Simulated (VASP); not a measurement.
# BeP (P4/mmm) in VASP: further runs

BeP is run at these levels: PBE; tasks: single point.

All numbers are computed with VASP 6.6.1; they aren't measurements. Logs are shortened: lines on timing, memory, paths and dates and some standing lists are left out, and cuts for length are marked.

**1. The cell of the first run**

Symmetry: P4/mmm, No. 123, tetragonal system. The conventional cell has a = 2.670 Å, b = 2.670 Å, c = 3.197 Å, α = 90.00°, β = 90.00°, γ = 90.00°. Be (site symmetry 4/mmm) has 8 P at 2.47 Å and 6 Be at 2.67 to 3.20 Å within 3.3 Å. P (site symmetry 4/mmm) has 8 Be at 2.47 Å and 6 P at 2.67 to 3.20 Å within 3.3 Å.

**2. Single point, PBE**

INCAR

```
PREC = Accurate
ENCUT = 600
EDIFF = 1E-6
ISMEAR = 0
SIGMA = 0.1
LREAL = F
LASPH = T
NELM = 120
ALGO = Normal
ISIF = 2
LWAVE = F
LCHARG = T
GGA = PE
LELF = T
LVHAR = T
NBANDS = 10
GGA_COMPAT = F
```

KPOINTS

```
Automatic mesh
0
Gamma
  6 6 6
```

POSCAR

```
BeP
1.0
    2.6696386309      0.0000000000      0.0000000000
    0.0000000000      2.6696386309      0.0000000000
    0.0000000000      0.0000000000      3.1971077410
Be P
1 1
Direct
    0.5000000000      0.5000000000      0.5000000000
    0.0000000000      0.0000000000      0.0000000000
```

Potentials or basis: VASP PAW PBE potentials, release 64 (Be, P).

Run with:

```sh
cat potpaw_PBE.64/Be/POTCAR potpaw_PBE.64/P/POTCAR > POTCAR
mpirun -np 1 vasp_std > vasp.out
```

OUTCAR:

```text
PREC = Accurate
   ENCUT = 600
   EDIFF = 1E-6
   ISMEAR = 0
   LREAL = F
   LASPH = T
   NELM = 120
   ISIF = 2
   GGA = PE

 ion  position               nearest neighbor table
   1  0.500  0.500  0.500-   2 2.47   2 2.47   2 2.47   2 2.47   2 2.47   2 2.47   2 2.47   2 2.47

   2  0.000  0.000  0.000-   1 2.47   1 2.47   1 2.47   1 2.47   1 2.47   1 2.47   1 2.47   1 2.47

  LATTYP: Found a simple tetragonal cell.
 ALAT       =     2.6696386309
 C/A-ratio  =     1.1975807152

  Lattice vectors:

 A1 = (   2.6696386309,   0.0000000000,   0.0000000000)
 A2 = (   0.0000000000,   2.6696386309,   0.0000000000)
 A3 = (   0.0000000000,   0.0000000000,   3.1971077410)

Analysis of symmetry for initial positions (statically):
=====================================================================
 Subroutine PRICEL returns:
 Original cell was already a primitive cell.

 Routine SETGRP: Setting up the symmetry group for a
 simple tetragonal supercell.

 Subroutine GETGRP returns: Found 16 space group operations
 (whereof 16 operations were pure point group operations)
 out of a pool of 16 trial point group operations.

The static configuration has the point symmetry D_4h.

Analysis of symmetry for dynamics (positions and initial velocities):
=====================================================================
 Subroutine PRICEL returns:
 Original cell was already a primitive cell.

 Routine SETGRP: Setting up the symmetry group for a
 simple tetragonal supercell.

 Subroutine GETGRP returns: Found 16 space group operations
 (whereof 16 operations were pure point group operations)
 out of a pool of 16 trial point group operations.

The dynamic configuration has the point symmetry D_4h.

 Subroutine INISYM returns: Found 16 space group operations
 (whereof 16 operations are pure point group operations),
 and found     1 'primitive' translations

----------------------------------------------------------------------------------------

                                     Primitive cell

  volume of cell :      22.7857

  direct lattice vectors                    reciprocal lattice vectors
     2.669638631  0.000000000  0.000000000     0.374582533  0.000000000  0.000000000
     0.000000000  2.669638631  0.000000000     0.000000000  0.374582533  0.000000000
     0.000000000  0.000000000  3.197107741     0.000000000  0.000000000  0.312782703

  length of vectors
     2.669638631  2.669638631  3.197107741     0.374582533  0.374582533  0.312782703

  position of ions in fractional coordinates (direct lattice)
     0.500000000  0.500000000  0.500000000
     0.000000000  0.000000000  0.000000000

  ion indices of the primitive-cell ions
   primitive index   ion index
                 1           1
                 2           2

----------------------------------------------------------------------------------------

 KPOINTS: Automatic mesh

Automatic generation of k-mesh.
 Grid dimensions read from file:
 generate k-points for:    6    6    6

 Generating k-lattice:

  Cartesian coordinates                     Fractional coordinates (reciprocal lattice)
     0.062430422  0.000000000  0.000000000     0.166666667  0.000000000  0.000000000
     0.000000000  0.062430422  0.000000000     0.000000000  0.166666667  0.000000000
     0.000000000  0.000000000  0.052130450     0.000000000  0.000000000  0.166666667

  Length of vectors
     0.062430422  0.062430422  0.052130450

  Shift w.r.t. Gamma in fractional coordinates (k-lattice)
     0.000000000  0.000000000  0.000000000

 Subroutine IBZKPT returns following result:
 ===========================================

 Found     40 irreducible k-points:

 Following reciprocal coordinates:
            Coordinates               Weight
  0.000000  0.000000  0.000000      1.000000
  0.166667  0.000000  0.000000      4.000000
  0.333333  0.000000  0.000000      4.000000
  0.500000  0.000000  0.000000      2.000000
  0.166667  0.166667  0.000000      4.000000
  0.333333  0.166667  0.000000      8.000000
[... 16 lines left out ...]
  0.333333  0.000000  0.333333      8.000000
  0.500000  0.000000  0.333333      4.000000
 [... further k-points ...]
   k-points           NKPTS =     40   k-points in BZ     NKDIM =     40   number of bands    NBANDS=     10
   number of dos      NEDOS =    301   number of ions     NIONS =      2
   total plane-waves  NPLWV =  16128
   dimension x,y,z NGX =    24 NGY =   24 NGZ =   28
   dimension x,y,z NGXF=    48 NGYF=   48 NGZF=   56
   ions per type =               1   1
   NGX,Y,Z   is equivalent  to a cutoff of  14.95, 14.95, 14.56 a.u.
   NGXF,Y,Z  is equivalent  to a cutoff of  29.89, 29.89, 29.12 a.u.
 SYSTEM =  unknown system
   PREC   = accura    normal or accurate (medium, high low for compatibility)
   ISTART =      0    job   : 0-new  1-cont  2-samecut
   ICHARG =      2    charge: 1-file 2-atom 10-const
   ISPIN  =      1    spin polarized calculation?
   LNONCOLLINEAR =      F non collinear calculations
   LSORBIT =      F    spin-orbit coupling
   LASPH  =      T    aspherical Exc in radial PAW
   ENCUT  =  600.0 eV  44.10 Ry    6.64 a.u.   5.33  5.33  6.39*2*pi/ulx,y,z
   NELM   =    120;   NELMIN=  2; NELMDL= -5     # of ELM steps
   EDIFF  = 0.1E-05   stopping-criterion for ELM
   LREAL  =      F    real-space projection
   EDIFFG = 0.1E-04   stopping-criterion for IOM
   NSW    =      0    number of steps for IOM
   IBRION =     -1    ionic relax: 0-MD 1-quasi-New 2-CG
   NFREE  =      0    steps in history (QN), initial steepest desc. (CG)
   ISIF   =      2    stress and relaxation
   ISYM   =      2    0-nonsym 1-usesym 2-fastsym
   POTIM  = 0.5000    time-step for ionic-motion
   TEBEG  =    0.0;   TEEND  =   0.0 temperature during run
   PSTRESS=    0.0 pullay stress
   NELECT =       7.0000    total number of electrons
   NUPDOWN=      -1.0000    fix difference up-down
   EMIN   =  10.00;   EMAX   =-10.00  energy-range for DOS
   EFERMI =   0.00;   METHOD = LEGACY
   ISMEAR =     0;   SIGMA  =   0.10  broadening in eV -4-tet -1-fermi 0-gaus
   EFERMI_NEDOS =   21; number of points for ismear=-14 and -15
   IALGO  =     38    algorithm
   IMIX   =      4    mixing-type and parameters
     AMIX     =   0.40;   BMIX     =  1.00
     AMIX_MAG =   1.60;   BMIX_MAG =  1.00
  volume/ion in A,a.u.               =      11.39        76.88
  Fermi-wavevector in a.u.,A,eV,Ry     =   1.104638  2.087464 16.602180  1.220226
  Thomas-Fermi vector in A             =   2.241114
   LORBIT       =      0    0 simple, 1 ext, 2 COOP (PROOUT), +10 PAW based schemes
   GGA     = PE    functional components
   LHFCALC =     F    Hartree Fock is set to
   AEXX    =    0.0000 exact exchange contribution
   IVDW    =     0    specifies the selected vdW correction
   LEPSILON=     F    determine dielectric tensor
   LRPA    =     F    only Hartree local field effects (RPA)
 non-spin polarized calculation
 Gauss-broadening in eV      SIGMA  =   0.10
  energy-cutoff  :      600.00
  volume of cell :       22.79
 maximum number of plane-waves:       773
 NGX is ok and might be reduce to    24

 number of electron       7.0000000 magnetization

 Free energy of the ion-electron system (eV)
  ---------------------------------------------------
  ext. energy  EPLUGINS =         0.00000000
  ---------------------------------------------------
  free energy    TOTEN  =        -8.13297152 eV

  energy without entropy =       -8.12903047  energy(sigma->0) =       -8.13100100

 E-fermi :   8.9799     XC(G=0): -11.0855

 val. band max:        8.9024510768   @ k =   0.1667   0.1667   0.3333
 cond. band min:       9.0122546713   @ k =   0.3333   0.3333   0.5000
 fundamental gap:      0.1098035945
 Fermi energy:         8.9799479098

 k-point     1 :       0.0000    0.0000    0.0000
  band No.  band energies     occupation
      1      -6.4318      2.00000
      2       5.6899      2.00000
      3      10.1574      0.00000
      4      10.6508      0.00000
      5      10.6508      0.00000
      6      14.4427      0.00000
      7      16.6236      0.00000
      8      21.1530      0.00000
      9      21.6178      0.00000
     10      21.6178      0.00000

 k-point     2 :       0.1667    0.0000    0.0000
  band No.  band energies     occupation
      1      -5.9261      2.00000
      2       6.2052      2.00000
      3       6.9128      2.00000
      4      10.5737      0.00000
      5      11.1264      0.00000
      6      15.9440      0.00000
      7      18.3821      0.00000
      8      19.8834      0.00000
      9      20.1675      0.00000
     10      20.9112      0.00000

 k-point     3 :       0.3333    0.0000    0.0000
  band No.  band energies     occupation
      1      -4.4822      2.00000
      2       2.5908      2.00000
      3       7.7084      2.00000
      4      11.6331      0.00000
      5      12.4827      0.00000
      6      14.2909      0.00000
      7      17.1585      0.00000
      8      17.4429      0.00000
      9      18.4940      0.00000
     10      24.5302      0.00000

 k-point     4 :       0.5000    0.0000    0.0000
  band No.  band energies     occupation
      1      -3.0366      2.00000
      2       0.1543      2.00000
      3       9.4093      0.00000
      4      11.6458      0.00000
      5      12.5204      0.00000
      6      13.8561      0.00000
      7      15.9138      0.00000
      8      16.5037      0.00000
      9      18.2859      0.00000
     10      22.4379      0.00000
[... 222 lines left out ...]
 k-point    22 :       0.1667    0.0000    0.3333
  band No.  band energies     occupation
      1      -4.8783      2.00000
      2       1.3390      2.00000
      3       8.0259      2.00000
      4      12.2722      0.00000
      5      13.6358      0.00000
      6      16.5060      0.00000
      7      17.3470      0.00000
      8      18.0844      0.00000
      9      20.4175      0.00000
     10      21.2634      0.00000

 k-point    23 :       0.3333    0.0000    0.3333
  band No.  band energies     occupation
      1      -3.3752      2.00000
      2       2.5589      2.00000
      3       3.6906      2.00000
      4       9.6419      0.00000
      5      13.4648      0.00000
      6      17.6255      0.00000
      7      18.1069      0.00000
      8      19.0850      0.00000
      9      20.3997      0.00000
     10      22.6801      0.00000

 k-point    24 :       0.5000    0.0000    0.3333
  band No.  band energies     occupation
      1      -1.7858      2.00000
      2       0.9774      2.00000
      3       3.8880      2.00000
      4       7.4931      2.00000
      5      14.4651      0.00000
      6      17.8844      0.00000
      7      18.5728      0.00000
      8      19.4734      0.00000
      9      20.1254      0.00000
     10      22.8914      0.00000

 [... further k-points ...]

------------------------ aborting loop because EDIFF is reached ----------------------------------------

  FORCE on cell =-STRESS in cart. coord.  units (eV):
  Direction    XX          YY          ZZ          XY          YZ          ZX
  --------------------------------------------------------------------------------------
  -------------------------------------------------------------------------------------
  Total       -0.0118130     -0.0118130     -0.0081000      0.0000000      0.0000000      0.0000000
  in kB       -0.8306297     -0.8306297     -0.5695520      0.0000000      0.0000000      0.0000000
  external PRESSURE =      -0.7436038 kB  Pullay stress =       0.0000000 kB

 VOLUME and BASIS-vectors are now :
 -----------------------------------------------------------------------------
  energy-cutoff  :      600.00
  volume of cell :       22.79
      direct lattice vectors                 reciprocal lattice vectors
     2.669638631  0.000000000  0.000000000     0.374582533  0.000000000  0.000000000
     0.000000000  2.669638631  0.000000000     0.000000000  0.374582533  0.000000000
     0.000000000  0.000000000  3.197107741     0.000000000  0.000000000  0.312782703

 POSITION                                       TOTAL-FORCE (eV/Angst)
 -----------------------------------------------------------------------------------
      1.33482      1.33482      1.59855         0.000000      0.000000      0.000000
      0.00000      0.00000      0.00000         0.000000      0.000000      0.000000
 -----------------------------------------------------------------------------------
    total drift:                               -0.000000      0.000000      0.000000

  FREE ENERGIE OF THE ION-ELECTRON SYSTEM (eV)
  ---------------------------------------------------
  free  energy   TOTEN  =        -8.1329715226 eV

  energy  without entropy=       -8.1290304718  energy(sigma->0) =       -8.13100100
```

It took 13 s on 1 thread of Intel Xeon 8481C, shared host; peak memory 0.14 GiB.

Results:

```yaml
Free_energy: -8.1330 eV
Pressure: -0.1 GPa
Band_gap_on_the_k_mesh: zero (an odd number of electrons rules out a gap without spin polarisation)
```

Levels at points of the mesh, in eV from the Fermi level:
| k point | band 1 | band 2 | band 3 | band 4 | band 5 | band 6 | band 7 | band 8 |
| --- | --- | --- | --- | --- | --- | --- | --- | --- |
| (0.00, 0.00, 0.00) | -15.41 | -3.29 | 1.18 | 1.67 | 1.67 | 5.46 | 7.64 | 12.17 |
| (0.50, 0.00, 0.00) | -12.02 | -8.83 | 0.43 | 2.67 | 3.54 | 4.88 | 6.93 | 7.52 |
| (0.50, 0.50, 0.00) | -7.87 | -6.29 | -6.29 | -1.28 | 2.88 | 6.80 | 6.89 | 6.89 |
| (0.00, 0.00, 0.50) | -13.83 | -9.31 | 3.60 | 3.60 | 6.60 | 6.60 | 7.06 | 7.73 |
| (0.50, 0.00, 0.50) | -9.99 | -7.61 | -6.57 | -2.50 | 5.74 | 9.91 | 10.66 | 10.76 |
| (0.50, 0.50, 0.50) | -6.17 | -4.14 | -4.14 | -2.21 | -1.07 | -1.07 | -0.87 | 4.67 |

Caveat: the k points lie up to 0.39 Å⁻¹ apart, too coarse for converged energies and pressures of a metal; an odd number of electrons without spin polarisation forces a metal; a magnetic or distorted state may lie lower.

**3. Single point, PBE**

INCAR

```
SYSTEM = BeP
  ALGO = Normal
  EDIFF = 1E-6
  ENCUT = 600
  GGA = PE
  GGA_COMPAT = .FALSE.
  ISIF = 2
  ISMEAR = 0
  LASPH = .TRUE.
  LCHARG = .FALSE.
  LREAL = .FALSE.
  LWAVE = .FALSE.
  NBANDS = 10
  NELM = 120
  PREC = Accurate
  SIGMA = 0.1
```

KPOINTS

```
k-points
0
G
  20 20 18
  0 0 0
```

POSCAR

```
BeP
1.0
    2.6562717658      0.0000000000      0.0000000000
    0.0000000000      2.6562717658      0.0000000000
    0.0000000000      0.0000000000      3.2254668711
Be P
1 1
Direct
    0.5000000000      0.5000000000      0.5000000000
    0.0000000000      0.0000000000      0.0000000000
```

Potentials or basis: VASP PAW PBE potentials, release 64 (Be, P).

Run with:

```sh
cat potpaw_PBE.64/Be/POTCAR potpaw_PBE.64/P/POTCAR > POTCAR
mpirun -np 1 vasp_std > vasp.out
```

Wall time 58 s (1 thread of Intel Xeon 8481C, shared host); peak memory 0.29 GiB.

The run converged. Its results:

```yaml
Free_energy: -8.1968 eV
Pressure: -0.1 GPa
Band_gap_on_the_k_mesh: zero (an odd number of electrons rules out a gap without spin polarisation)
```

Levels at points of the mesh, in eV from the Fermi level:
```
           k point  band 1  band 2  band 3  band 4  band 5  band 6  band 7  band 8
(0.00, 0.00, 0.00)  -15.51   -3.56    0.86    1.76    1.76    5.47    7.80   12.13
(0.50, 0.00, 0.00)  -12.05   -8.89    0.22    2.44    3.27    4.99    6.66    7.65
(0.50, 0.50, 0.00)   -7.83   -6.31   -6.31   -1.27    2.73    6.64    6.64    6.66
(0.00, 0.00, 0.50)  -14.00   -9.42    3.63    3.63    6.66    6.66    7.00    7.80
(0.50, 0.00, 0.50)  -10.10   -7.73   -6.62   -2.58    5.80    9.99   10.60   10.74
(0.50, 0.50, 0.50)   -6.20   -4.24   -4.24   -2.19   -1.12   -1.12   -0.90    4.66
```

Caveat: an odd number of electrons without spin polarisation forces a metal; a magnetic or distorted state may lie lower.

The gap in the log of VASP goes by the Fermi energy; the results here count the filled bands.